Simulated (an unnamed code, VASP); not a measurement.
Two plane-wave programs on SiO2

Contents of INCAR:

```
PREC = Accurate
ENCUT = 520
EDIFF = 1E-6
ISMEAR = 0
SIGMA = 0.02
LREAL = Auto
LASPH = True
NELM = 60
ALGO = Normal
ISIF = 2
LWAVE = False
LCHARG = True
GGA = CA
LELF = True
LVHAR = True
NBANDS = 82
```

File KPOINTS:

```
Automatic mesh
0
Gamma
  6 4 4
```

POSCAR

```
SiO2
1.0
    4.6865351744      0.0000000000      0.0000000000
    0.0000000000      8.0587566393      0.0000000000
    0.0000000000      0.0000000000      8.5176354822
Si O
8 16
Direct
    0.1428638722      0.0629215329      0.1593281628
    0.1428638722      0.4370784671      0.6593281628
    0.6428638722      0.5629215329      0.8406718372
    0.3571361278      0.4370784671      0.1593281628
    0.8571361278      0.5629215329      0.3406718372
    0.8571361278      0.9370784671      0.8406718372
    0.6428638722      0.9370784671      0.3406718372
    0.3571361278      0.0629215329      0.6593281628
    0.5901253333      0.0554953569      0.7989284031
    0.5901253333      0.4445046431      0.2989284031
    0.4098746667      0.5554953569      0.7010715969
    0.2500000000      0.2500000000      0.6395423651
    0.0901253333      0.5554953569      0.2010715969
    0.4098746667      0.9445046431      0.2010715969
    0.9098746667      0.0554953569      0.2989284031
    0.0000000000      0.5000000000      0.5000000000
    0.7500000000      0.7500000000      0.3604576349
    0.7500000000      0.7500000000      0.8604576349
    0.9098746667      0.4445046431      0.7989284031
    0.5000000000      0.5000000000      0.0000000000
    0.2500000000      0.2500000000      0.1395423651
    0.0901253333      0.9445046431      0.7010715969
    0.0000000000      0.0000000000      0.0000000000
    0.5000000000      0.0000000000      0.5000000000
```

Input for the unnamed code:

```yaml
crystal:
  lattice:
    - [4.6865351744, 0.0, 0.0]
    - [0.0, 8.0587566393, 0.0]
    - [0.0, 0.0, 8.5176354822]
  atoms:
    - { symbol: Si, position: [0.1428638722, 0.0629215329, 0.1593281628] }
    - { symbol: Si, position: [0.1428638722, 0.4370784671, 0.6593281628] }
    - { symbol: Si, position: [0.6428638722, 0.5629215329, 0.8406718372] }
    - { symbol: Si, position: [0.3571361278, 0.4370784671, 0.1593281628] }
    - { symbol: Si, position: [0.8571361278, 0.5629215329, 0.3406718372] }
    - { symbol: Si, position: [0.8571361278, 0.9370784671, 0.8406718372] }
    - { symbol: Si, position: [0.6428638722, 0.9370784671, 0.3406718372] }
    - { symbol: Si, position: [0.3571361278, 0.0629215329, 0.6593281628] }
    - { symbol: O, position: [0.5901253333, 0.0554953569, 0.7989284031] }
    - { symbol: O, position: [0.5901253333, 0.4445046431, 0.2989284031] }
    - { symbol: O, position: [0.4098746667, 0.5554953569, 0.7010715969] }
    - { symbol: O, position: [0.25, 0.25, 0.6395423651] }
    - { symbol: O, position: [0.0901253333, 0.5554953569, 0.2010715969] }
    - { symbol: O, position: [0.4098746667, 0.9445046431, 0.2010715969] }
    - { symbol: O, position: [0.9098746667, 0.0554953569, 0.2989284031] }
    - { symbol: O, position: [0.0, 0.5, 0.5] }
    - { symbol: O, position: [0.75, 0.75, 0.3604576349] }
    - { symbol: O, position: [0.75, 0.75, 0.8604576349] }
    - { symbol: O, position: [0.9098746667, 0.4445046431, 0.7989284031] }
    - { symbol: O, position: [0.5, 0.5, 0.0] }
    - { symbol: O, position: [0.25, 0.25, 0.1395423651] }
    - { symbol: O, position: [0.0901253333, 0.9445046431, 0.7010715969] }
    - { symbol: O, position: [0.0, 0.0, 0.0] }
    - { symbol: O, position: [0.5, 0.0, 0.5] }
basis:
  ecutwfc: 420
kpoints:
  mp_grid: { grid: [6, 4, 4] }
  band_path:
    path:
      - [[0.0, 0.0, 0.0], [0.5, 0.0, 0.0], [0.5, 0.5, 0.0], [0.0, 0.5, 0.0], [0.0, 0.0, 0.0], [0.0, 0.0, 0.5], [0.5, 0.0, 0.5], [0.5, 0.5, 0.5], [0.0, 0.5, 0.5], [0.0, 0.0, 0.5]]
      - [[0.5, 0.0, 0.0], [0.5, 0.0, 0.5]]
      - [[0.0, 0.5, 0.0], [0.0, 0.5, 0.5]]
      - [[0.5, 0.5, 0.0], [0.5, 0.5, 0.5]]
    npoints: 10
hamiltonian:
  xc: lda
scf:
  occupations: { method: gaussian, width: 0.02 }
  n_extra_bands: 60
output:
  forces: true
  stress: true
  eigenvalues: true
  populations: true
  dos: { projected: true, de: 0.02, nscf_kmesh: { grid: [9, 6, 6] } }
  bader: false
  write_density: true
  write_potential: true
  elf: true
  volumetric_format: npy
```

Alike in both runs: task single point; functional LDA; k mesh 6 × 4 × 4; occupations gaussian, width 0.02 eV; no spin polarisation.

|  | VASP | unnamed code |
| --- | --- | --- |
| version | VASP 6.6.1 | unnamed code |
| potentials or method | VASP PAW LDA potentials, release 64 (Si, O) | scalar-relativistic, plane waves, PAW |
| plane-wave cutoff (eV) | 520 | 420 |
| valence electrons in the cell | 128 | 128 |

The unnamed code gave:

| Property | Result |
| --- | --- |
| gap on the k mesh at the Fermi level (eV) | 5.55 |
| least direct gap on the mesh (eV) | 5.55 |
| pressure (GPa) | 0.0 |
| traceless stress, the component that is largest in VASP (GPa) | -0.01 |
| rms of the force components (eV/Å) | 0.001 |

Task: Estimate VASP's values.

Result: gap on the k mesh at the Fermi level (eV): 5.55; least direct gap on the mesh (eV): 5.55; pressure (GPa): 0.6; traceless stress, the component that is largest in VASP (GPa): 0.10; rms of the force components (eV/Å): 0.020.

LDA's correlation is that of Perdew and Zunger in VASP and of Perdew and Wang (1992) in the unnamed code. Atom by atom the forces differ by 0.020 eV/Å (rms over components).

Run times:

|  | unnamed code | VASP |
| --- | --- | --- |
| wall time | 121 s | not given |
| run on | 4 threads | 1 core |
| processor | virtual AMD Turin (Zen 5) | virtual AMD Turin |
| launch command | `dft run input.yaml --threads 4 --pin off --max-ram 10240MiB --backend cpu --events-out ev --progress --plain --runs-dir out` | `mpirun -np 1 vasp_std > vasp.out` |

Each run was timed once on a host shared with other jobs, which can slow it. A time includes anything else that the run computed. The unnamed code was a development build.
